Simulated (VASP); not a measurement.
Input of a VASP 6.6.1 run:

Contents of INCAR:

```
PREC = Accurate
ENCUT = 520
EDIFF = 1E-6
ISMEAR = -1
SIGMA = 0.05
LREAL = False
LASPH = True
NELM = 80
ALGO = Normal
ISIF = 2
LWAVE = False
LCHARG = True
LELF = True
LVHAR = True
NBANDS = 26
```

Contents of KPOINTS:

```
regular mesh
0
Gamma
  10 10 10
```

The input POSCAR:

```
In2Au
1.0
    0.0000000000      3.2510000000      3.1859800000
    3.2510000000      0.0000000000      3.1859800000
    3.2510000000      3.2510000000      0.0000000000
In Au
2 1
Direct
    0.2500000000      0.2500000000      0.2500000000
    0.7500000000      0.7500000000      0.7500000000
    0.0000000000      0.0000000000      0.0000000000
```

Potentials or basis: VASP PAW LDA potentials, release 64 (In_d, Au).

Command:

```console
$ cat potpaw_LDA.64/In_d/POTCAR potpaw_LDA.64/Au/POTCAR > POTCAR
$ mpirun -np 1 vasp_std > vasp.out
```

(1) Predict the pressure.

(2) Estimate the band gap on the k mesh.

Answers

(1) 0.3 GPa.

(2) zero (an odd number of electrons rules out a gap without spin polarisation).

Caveat: the cell differs from its parent crystal (zz strain of -2 %); spin-orbit coupling is left out, which moves the levels of the heavy elements.

A run of the LDA single point behind this (3 atoms in its input) took 86 s (wall time) on one MPI rank of AMD EPYC 9R45 (Zen 5). The host was shared with other jobs, which can slow a run.
